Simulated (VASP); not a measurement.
Cr: single point with PBE

The system is Cr.

```
Cr
1.0
     2.49753    0.00000    0.00000
    -0.83251    2.35469    0.00000
    -0.83251   -1.17735    2.03923
Cr
1
Direct
  0.00000 0.00000 0.00000
```

```yaml
Program: VASP 6.6.1
Task: single point
Functional: PBE
Potentials_or_basis: VASP PAW PBE potentials, release 64 (Cr_pv)
Cutoff: 500 eV
k_mesh: 11 × 11 × 11
Occupations: methfessel-paxton, width 0.1 eV
Spin: collinear spin, ferromagnetic start
Starting_moments: "[2.1] μB"
Dipole_correction: no
Further_INCAR_settings: ALGO = Normal; EDIFF = 1e-06; NBANDS = 16
```

The pressure is -9.3 GPa. The band gap on the k mesh is zero (filled and empty bands overlap). The net moment is 0.00 μB per cell and the valence electrons inside the program's atomic spheres are Cr 10.98.

Levels at points of the mesh, in eV from the Fermi level:
Spin up:
```
           k point  band 4  band 5  band 6  band 7  band 8  band 9
(0.00, 0.00, 0.00)   -7.71   -0.85   -0.85   -0.85    1.11    1.11
```
Spin down:
| k point | band 4 | band 5 | band 6 | band 7 | band 8 | band 9 |
| --- | --- | --- | --- | --- | --- | --- |
| (0.00, 0.00, 0.00) | -7.71 | -0.85 | -0.85 | -0.85 | 1.11 | 1.11 |

Run time: 32 s on 1 thread of Intel(R) Xeon(R) Processor (Emerald Rapids) (shared host), peak memory 0.13 GiB.

Caveat: the cell stands under tension; the moments typed at the start vanished in this run.
